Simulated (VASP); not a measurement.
# In7CoAs8 (F-43m) in VASP: a series of runs

The runs below take In7CoAs8 through single point, with PBEsol+U.

Everything below comes from runs of VASP 6.6.1. Logs are shortened: lines on timing, memory, paths and dates and some standing lists are left out, and cuts for length are marked.

## 1. The cell of the first run

Symmetry: F-43m, No. 216, cubic system. The conventional cell has a = 12.116 Å, b = 12.116 Å, c = 12.116 Å, α = 90.00°, β = 90.00°, γ = 90.00°. Co (site symmetry -43m) has 4 As at 2.46 Å within 3.2 Å. In (site symmetry 2mm) has 4 As at 2.64 to 2.66 Å within 3.5 Å. In (site symmetry -43m) has 4 As at 2.63 Å within 3.5 Å. Within 3.2 Å of As (site symmetry 3m) lie 1 Co at 2.46 Å and 3 In at 2.66 Å. Within 3.5 Å of As (site symmetry 3m) lie 4 In at 2.63 to 2.64 Å.

## 2. Single point, PBEsol+U, collinear spin, zero start

Input file INCAR:

```
SYSTEM = In7CoAs8
PREC = Accurate
ENCUT = 520
EDIFF = 1E-6
ISMEAR = 0
SIGMA = 0.05
LREAL = Auto
LASPH = .TRUE.
NELM = 150
ALGO = Normal
ISIF = 2
LWAVE = .FALSE.
LCHARG = .FALSE.
ISPIN = 2
MAGMOM = 0 0 0 0 0 0 0 0 0 0 0 0 0 0 0 0
LORBIT = 11
NUPDOWN = 0.0
LMAXMIX = 4
LDAU = .TRUE.
LDAUTYPE = 2
LDAUL = 2 -1 -1
LDAUU = 4 0 0
LDAUJ = 0 0 0
LDAUPRINT = 1
GGA = PS
NBANDS = 88
```

Input file KPOINTS:

```
regular mesh
0
G
  3 3 3
  0 0 0
```

Input file POSCAR:

```
In7CoAs8
1.0
    0.0000000000      6.0580000000      6.0580000000
    6.0580000000      0.0000000000      6.0580000000
    6.0580000000      6.0580000000      0.0000000000
Co In As
1 7 8
Direct
    0.0000000000      0.0000000000      1.0000000000
    0.0033947217      0.0033947217      0.4966052783
    0.0033947217      0.4966052783      0.0033947217
    0.0033947217      0.4966052783      0.4966052783
    0.4966052783      0.0033947217      0.0033947217
    0.4966052783      0.0033947217      0.4966052783
    0.4966052783      0.4966052783      0.0033947217
    0.5000000000      0.5000000000      0.5000000000
    0.1172760432      0.1172760432      0.1172760432
    0.1172760432      0.1172760432      0.6481718705
    0.1172760432      0.6481718705      0.1172760432
    0.1236636802      0.6254454399      0.6254454399
    0.6481718705      0.1172760432      0.1172760432
    0.6254454399      0.1236636802      0.6254454399
    0.6254454399      0.6254454399      0.1236636802
    0.6254454399      0.6254454399      0.6254454399
```

Potentials or basis: VASP PAW PBE potentials, release 64 (Co, In_d, As).

Run with:

```sh
> cat potpaw_PBE.64/Co/POTCAR potpaw_PBE.64/In_d/POTCAR potpaw_PBE.64/As/POTCAR > POTCAR
> mpirun -np 1 vasp_std > vasp.out
```

OUTCAR:

```text
SYSTEM = In7CoAs8
   PREC = Accurate
   ENCUT = 520
   EDIFF = 1E-6
   ISMEAR = 0
   LREAL = Auto
   LASPH = .TRUE.
   NELM = 150
   ISIF = 2
   ISPIN = 2
   LORBIT = 11
   NUPDOWN = 0.0
   GGA = PS

 ion  position               nearest neighbor table
   1  0.000  0.000  0.000-  10 2.46  11 2.46  13 2.46   9 2.46
   2  0.003  0.003  0.497-  12 2.64  14 2.64   9 2.66  10 2.66
   3  0.003  0.497  0.003-  12 2.64  15 2.64   9 2.66  11 2.66
   4  0.003  0.497  0.497-  12 2.64  16 2.64  10 2.66  11 2.66
   5  0.497  0.003  0.003-  14 2.64  15 2.64   9 2.66  13 2.66
   6  0.497  0.003  0.497-  14 2.64  16 2.64  10 2.66  13 2.66
[... 8 lines left out ...]
  15  0.625  0.625  0.124-   8 2.63   7 2.64   3 2.64   5 2.64
  16  0.625  0.625  0.625-   8 2.63   6 2.64   7 2.64   4 2.64

  LATTYP: Found a face centered cubic cell.
 ALAT       =    12.1160000000

  Lattice vectors:

 A1 = (   0.0000000000,   6.0580000000,   6.0580000000)
 A2 = (   6.0580000000,   0.0000000000,   6.0580000000)
 A3 = (   6.0580000000,   6.0580000000,   0.0000000000)

Analysis of symmetry for initial positions (statically):
=====================================================================
 Subroutine PRICEL returns:
 Original cell was already a primitive cell.

 Routine SETGRP: Setting up the symmetry group for a
 face centered cubic supercell.

 Subroutine GETGRP returns: Found 24 space group operations
 (whereof 24 operations were pure point group operations)
 out of a pool of 48 trial point group operations.

The static configuration has the point symmetry T_d .

Analysis of symmetry for dynamics (positions and initial velocities):
=====================================================================
 Subroutine PRICEL returns:
 Original cell was already a primitive cell.

 Routine SETGRP: Setting up the symmetry group for a
 face centered cubic supercell.

 Subroutine GETGRP returns: Found 24 space group operations
 (whereof 24 operations were pure point group operations)
 out of a pool of 48 trial point group operations.

The dynamic configuration has the point symmetry T_d .

Analysis of structural, dynamic, and magnetic symmetry:
=====================================================================
 Subroutine PRICEL returns:
 Original cell was already a primitive cell.

 Routine SETGRP: Setting up the symmetry group for a
 face centered cubic supercell.

 Subroutine GETGRP returns: Found 24 space group operations
[... 188 lines left out ...]

 Free energy of the ion-electron system (eV)
  ---------------------------------------------------
  ext. energy  EPLUGINS =         0.00000000
  ---------------------------------------------------
  free energy    TOTEN  =       -66.87559459 eV

  energy without entropy =      -66.86482530  energy(sigma->0) =      -66.87020994

 E-fermi :   3.6597     XC(G=0):  -9.2024

 val. band max:        3.6098373571   @ k =   0.0000   0.0000   0.0000
 cond. band min:       3.6976649547   @ k =  -0.3333   0.3333   0.0000
 fundamental gap:      0.0878275976
 Fermi energy:         3.6596031292

 spin component 1

 k-point     1 :       0.0000    0.0000    0.0000
  band No.  band energies     occupation
      1     -10.4693      1.00000
      2     -10.4693      1.00000
      3     -10.4693      1.00000
      4     -10.4527      1.00000
      5     -10.3987      1.00000
      6     -10.3987      1.00000
[... 329 lines left out ...]
     81       7.5162      0.00000
     82       7.5423      0.00000
 Fermi energy:         3.6596680777

 spin component 2

 k-point     1 :       0.0000    0.0000    0.0000
  band No.  band energies     occupation
      1     -10.4693      1.00000
      2     -10.4693      1.00000
      3     -10.4693      1.00000
      4     -10.4527      1.00000
      5     -10.3987      1.00000
      6     -10.3987      1.00000
[... 329 lines left out ...]
     81       7.5162      0.00000
     82       7.5423      0.00000
 [bands above 82 left out]

------------------------ aborting loop because EDIFF is reached ----------------------------------------

  FORCE on cell =-STRESS in cart. coord.  units (eV):
  Direction    XX          YY          ZZ          XY          YZ          ZX
  --------------------------------------------------------------------------------------
  -------------------------------------------------------------------------------------
  Total       -6.2195264     -6.2195264     -6.2195264     -0.0000000      0.0000000      0.0000000
  in kB      -22.4104250    -22.4104250    -22.4104250     -0.0000000      0.0000000      0.0000000
  external PRESSURE =     -22.4104250 kB  Pullay stress =       0.0000000 kB

 VOLUME and BASIS-vectors are now :
 -----------------------------------------------------------------------------
  energy-cutoff  :      520.00
  volume of cell :      444.65
      direct lattice vectors                 reciprocal lattice vectors
     0.000000000  6.058000000  6.058000000    -0.082535490  0.082535490  0.082535490
     6.058000000  0.000000000  6.058000000     0.082535490 -0.082535490  0.082535490
     6.058000000  6.058000000  0.000000000     0.082535490  0.082535490 -0.082535490

 POSITION                                       TOTAL-FORCE (eV/Angst)
 -----------------------------------------------------------------------------------
      0.00000      0.00000      0.00000         0.000000     -0.000000      0.000000
      3.02900      3.02900      0.04113         0.000000     -0.000000     -0.200672
      3.02900      0.04113      3.02900         0.000000     -0.200672      0.000000
      6.01687      3.02900      3.02900         0.200672     -0.000000      0.000000
      0.04113      3.02900      3.02900        -0.200672     -0.000000      0.000000
      3.02900      6.01687      3.02900         0.000000      0.200672      0.000000
[... 8 lines left out ...]
      4.53810      4.53810      7.57790        -0.003017     -0.003017      0.003017
      7.57790      7.57790      7.57790         0.003017      0.003017      0.003017
 -----------------------------------------------------------------------------------
    total drift:                                0.000001      0.000001      0.000001

  FREE ENERGIE OF THE ION-ELECTRON SYSTEM (eV)
  ---------------------------------------------------
  free  energy   TOTEN  =       -66.8755945888 eV

  energy  without entropy=      -66.8648252964  energy(sigma->0) =      -66.87020994

 total charge

# of ion       s       p       d       tot
------------------------------------------
    1        0.374   0.290   7.416   8.080
    2        0.860   0.698   9.881  11.438
    3        0.860   0.698   9.881  11.438
    4        0.860   0.698   9.881  11.438
    5        0.860   0.698   9.881  11.438
    6        0.860   0.698   9.881  11.438
[... 8 lines left out ...]
   15        1.225   1.545   0.021   2.790
   16        1.225   1.545   0.021   2.790
--------------------------------------------------
tot         16.229  17.286  76.779 110.295

 magnetization (x)

# of ion       s       p       d       tot
------------------------------------------
    1       -0.000  -0.000   0.000   0.000
    2       -0.000  -0.000  -0.000  -0.000
    3       -0.000  -0.000  -0.000  -0.000
    4       -0.000  -0.000  -0.000  -0.000
    5       -0.000  -0.000  -0.000  -0.000
    6       -0.000  -0.000  -0.000  -0.000
[... 8 lines left out ...]
   15        0.000  -0.000   0.000  -0.000
   16        0.000  -0.000   0.000  -0.000
--------------------------------------------------
tot          0.000  -0.000   0.000   0.000
```

OSZICAR:

```text
N       E                     dE             d eps       ncg     rms          rms(c)
DAV:   1     0.144282713873E+04    0.14428E+04   -0.59100E+04  1408   0.173E+03
DAV:   2     0.170102472868E+03   -0.12727E+04   -0.12340E+04  1408   0.473E+02
[... 14 lines left out ...]
DAV:  17    -0.668756097852E+02    0.23325E-03   -0.73798E-04  1640   0.107E-01    0.798E-02
DAV:  18    -0.668755981469E+02    0.11638E-04   -0.18814E-04  1488   0.381E-02    0.303E-02
DAV:  19    -0.668755964932E+02    0.16537E-05   -0.32096E-05  1504   0.340E-02    0.166E-02
DAV:  20    -0.668755959024E+02    0.59079E-06   -0.11430E-05  1352   0.154E-02    0.144E-02
DAV:  21    -0.668755946572E+02    0.12452E-05   -0.37911E-06  1200   0.118E-02    0.455E-03
DAV:  22    -0.668755945888E+02    0.68407E-07   -0.22258E-06   896   0.683E-03
   1 F= -.66875595E+02 E0= -.66870210E+02  d E =-.107693E-01  mag=     0.0000
```

It took 20 min on 1 thread of Intel Xeon 8481C, shared host; peak memory 0.87 GiB.

What came out:

- Free energy: -66.8756 eV
- Pressure: -2.2 GPa
- Largest force: 1.113 eV/Å
- Net moment: 0.00 μB per cell
- Valence electrons inside the program's atomic spheres: Co 8.08; In 11.44, 11.46 (each value once); As 2.74, 2.79 (each value once)

Forces on the atoms (eV/Å):
```
Co   0.000  0.000  0.000
In   0.000  0.000 -0.201
In   0.000 -0.201  0.000
In   0.201  0.000  0.000
In  -0.201  0.000  0.000
In   0.000  0.201  0.000
In   0.000  0.000  0.201
In   0.000  0.000  0.000
As  -0.643 -0.643 -0.643
As   0.643  0.643 -0.643
As   0.643 -0.643  0.643
As   0.003 -0.003 -0.003
As  -0.643  0.643  0.643
As  -0.003  0.003 -0.003
As  -0.003 -0.003  0.003
As   0.003  0.003  0.003
```

Eigenvalues of the final occupation matrices:
```
    site  spin  trace               eigenvalues
site 1 d     1   3.72  0.63 0.63 0.63 0.91 0.91
site 1 d     2   3.72  0.63 0.63 0.63 0.91 0.91
```

Caveat: the PAW data sets were made with another functional, which shifts forces and pressure a little; spin-orbit coupling is left out, which moves the levels of the heavy elements; the total moment is fixed, so each spin has its own Fermi level; the U is typed as a test and isn't derived for this compound.

## 3. Single point, PBEsol+U, collinear spin, ferromagnetic start

Input file INCAR:

```
ALGO     = Fast           # electronic algorithm
EDIFF    = 1E-6           # SCF threshold, eV
ENCUT    = 520            # plane-wave cutoff, eV
GGA      = PS             # functional
ISIF     = 2              # what is computed and relaxed
ISMEAR   = 0              # smearing method
ISPIN    = 2              # spin polarisation
LASPH    = True           # aspherical terms in the spheres
LCHARG   = False          # write CHGCAR
LDAU     = True           # DFT+U
LDAUJ    = 0 0 0        
LDAUL    = 2 -1 -1        # shell
LDAUPRINT= 1            
LDAUTYPE = 2            
LDAUU    = 4 0 0          # U, eV
LMAXMIX  = 4              # l up to which the mixer works
LORBIT   = 11             # projections on sites
LREAL    = Auto         
LWAVE    = False          # write WAVECAR
MAGMOM   = 2.42 0.02 0.01 0.01 0.01 0.01 0.02 0.01 0.09 0.09 0.09 0.06 0.09 0.06 0.06 0.06 # initial moments
NBANDS   = 88             # bands
NELM     = 150            # most SCF steps
NUPDOWN  = 3.6            # fixed moment
PREC     = Accurate       # precision mode
SIGMA    = 0.05           # smearing width, eV
```

Input file KPOINTS:

```
k-points
0
Gamma
  3 3 3
```

POSCAR is that of step 2.

Potentials or basis: VASP PAW PBE potentials, release 64 (Co, In_d, As).

Run with:

```sh
> cat potpaw_PBE.64/Co/POTCAR potpaw_PBE.64/In_d/POTCAR potpaw_PBE.64/As/POTCAR > POTCAR
> mpirun -np 1 vasp_std > vasp.out
```

Run time: 23 min. Hardware: 1 thread of Oxide Virtual Turin-like, shared host; peak memory 0.92 GiB.

It converged, with:

```
Free energy                                           : -68.1827 eV
Pressure                                              : -1.0 GPa
Largest force                                         : 0.279 eV/Å
Net moment                                            : 3.60 μB per cell
Site moments                                          : Co +2.48; In +0.02; As +0.04, +0.06 (each value once) μB
Valence electrons inside the program's atomic spheres : Co 7.89; In 11.44, 11.46 (each value once); As 2.77, 2.79 (each value once)
```

Forces in eV/Å, atoms in the order of the input:
```
Co   0.000  0.000  0.000
In   0.000  0.000  0.279
In   0.000  0.279  0.000
In  -0.279  0.000  0.000
In   0.279  0.000  0.000
In   0.000 -0.279  0.000
In   0.000  0.000 -0.279
In   0.000  0.000  0.000
As   0.041  0.041  0.041
As  -0.041 -0.041  0.041
As  -0.041  0.041 -0.041
As   0.025 -0.025 -0.025
As   0.041 -0.041 -0.041
As  -0.025  0.025 -0.025
As  -0.025 -0.025  0.025
As   0.025  0.025  0.025
```

Eigenvalues of the final occupation matrices:
| site | spin | trace | eigenvalues |
| --- | --- | --- | --- |
| site 1 d | 1 | 4.77 | 0.95 0.95 0.96 0.96 0.96 |
| site 1 d | 2 | 2.36 | 0.17 0.17 0.17 0.93 0.93 |

Caveat: the PAW data sets were made with another functional, which shifts forces and pressure a little; spin-orbit coupling is left out, which moves the levels of the heavy elements; the total moment is fixed, so each spin has its own Fermi level and the state may be an excited one; a cell with one magnetic atom can't hold antiferromagnetic order, which such compounds often take; the U is typed as a test and isn't derived for this compound.
